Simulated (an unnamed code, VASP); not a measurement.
## Two plane-wave programs on AlC

```
Al C
1.0
     0.00000    2.13589    2.13589
     2.13589    0.00000    2.13589
     2.13589    2.13589    0.00000
Al C
1 1
Direct
  0.50000 0.50000 0.50000
  0.00000 0.00000 0.00000
```

Change from the starting cell: species swapped into the InN type (Fm-3m, No. 225).

Alike in both runs: functional PBE; k mesh 7 × 7 × 7; occupations gaussian, width 0.2 eV; no spin polarisation.

The unnamed code relaxed the structure, and its values are those at the end. VASP's run is a single point on that final structure, the one shown.

|  | VASP | unnamed code |
| --- | --- | --- |
| version | VASP 6.6.1 | unnamed code |
| potentials or method | VASP PAW PBE potentials, release 64 (Al, C), cutoff 600 eV | scalar-relativistic, plane waves, PAW |
| valence electrons in the cell | 7 | 7 |

VASP gave:

```
gap on the k mesh at the Fermi level (eV) : none
pressure (GPa)                            : -0.4
```

Q: What did the unnamed code give for the same quantities?

A: gap on the k mesh at the Fermi level (eV): none; pressure (GPa): -0.3.

A gap of «none» marks a metal or a gap that the smearing closes. The functional is the same, so the differences come from potentials, cutoffs and numerics.

The k mesh is coarse, so the values compare programs but aren't converged.

Cost of the runs:

|  | unnamed code | VASP |
| --- | --- | --- |
| wall time | 2.9 s | not given |
| run on | 1 thread | 1 core |
| processor | Arm Neoverse V1 | Intel Xeon 6975P-C |
| launch command | `dft run input.yaml --threads 1 --pin off --max-ram 2560MiB --backend cpu --events-out ev --progress --plain --runs-dir out` | `mpirun -np 1 vasp_std > vasp.out` |

Each time is that of a single run on a host shared with other jobs, which can slow it. The unnamed code's time covers its whole relaxation, of 5 steps. The unnamed code was a development build. These times show the scale of the cost.
